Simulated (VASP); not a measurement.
Crystal: Li4Si.

```
Li Si
1.0
     2.46876   -2.83561    0.00000
     2.46876    2.83561    0.00000
     0.00000    0.00000    5.05880
Li Si
4 1
Direct
  0.19414 0.80586 0.73828
  0.80586 0.19414 0.73828
  0.80586 0.19414 0.26172
  0.19414 0.80586 0.26172
  0.00000 0.00000 0.00000
```

The cell was generated, and may not be a known phase.

- Program: VASP 6.6.1
- Task: relaxation of cell and atoms
- Functional: PBE
- Potentials or basis: VASP PAW PBE potentials, release 64 (Li_sv, Si)
- Cutoff: 750 eV
- k mesh: 4 × 4 × 3
- Occupations: gaussian, width 0.2 eV
- Spin: no spin polarisation

At the start: pressure 42.6 GPa; volume 14.17 Å³/atom.

Question: Where does the relaxation end?

Answer: Over 32 steps the energy falls by 2003.1 meV/atom and the volume is 18.05 Å³/atom (+27.4 %); space group Cmmm (No. 65, to 0.1 Å) before, P6/mmm (No. 191, to 0.1 Å).

The path:
```tsv
step	energy change (eV)	largest force (eV/Å)	pressure (GPa)	volume (Å³)
1	0.0000	8.5372	42.60	70.83
2	-7.6476	0.9572	-2.33	114.20
3	-8.1068	0.7118	1.30	98.61
4	-8.1078	0.7171	0.78	100.02
5	-8.1089	0.7132	1.01	99.39
6	-8.3311	0.6081	0.36	101.38
7	-8.6709	0.3698	-0.98	106.65
8	-8.6826	0.3252	-1.16	107.54
9	-8.7410	0.3045	-0.76	104.25
10	-8.8227	0.1941	0.82	94.77
11	-8.8700	0.1119	0.64	93.88
12	-8.9554	0.3019	0.26	91.11
13	-8.9112	0.8573	0.57	85.07
14	-8.9648	0.5536	0.14	88.82
15	-9.0119	0.5853	0.20	88.21
16	-9.1492	0.6204	0.42	86.19
17	-9.4100	0.8255	1.34	81.35
18	-8.5642	1.6297	12.07	69.12
19	-9.3699	1.0238	2.10	79.34
20	-9.3778	1.0880	3.17	77.42
21	-9.5381	0.8969	2.97	78.32
22	-9.5389	0.6375	3.10	78.94
23	-9.5615	0.7715	2.98	78.67
24	-9.6790	0.6091	1.80	80.98
25	-9.8422	0.3537	-0.84	88.14
26	-9.8457	0.3498	-1.14	89.24
27	-9.8986	0.2982	-0.60	88.38
28	-9.9622	0.1964	0.80	86.39
29	-9.9668	0.1556	1.42	85.60
30	-10.0037	0.0176	1.09	87.45
31	-10.0064	0.0551	1.00	88.06
32	-10.0154	0.0132	0.24	90.25
```

Final structure:
```
CELL_PARAMETERS angstrom
2.15247 -3.68979 0.00000
2.15247 3.68979 0.00000
0.00000 0.00000 5.68162
ATOMIC_POSITIONS crystal
Li 0.33219 0.66781 0.79302
Li 0.66781 0.33219 0.79302
Li 0.66781 0.33219 0.20698
Li 0.33219 0.66781 0.20698
Si 0.00000 0.00000 0.00000
```

Caveat: the k points lie up to 0.42 Å⁻¹ apart in the final cell, too coarse for converged energies and pressures of a metal; the volume moved by over 15 % at a fixed basis, so the end points are rough.

Cost: the PBE cell relaxation behind this (5 atoms in its input) took 7.8 min on one MPI rank of Intel Xeon (Emerald Rapids). The command was `mpirun -np 1 vasp_std > vasp.out`. The host was shared, so the time is rough.
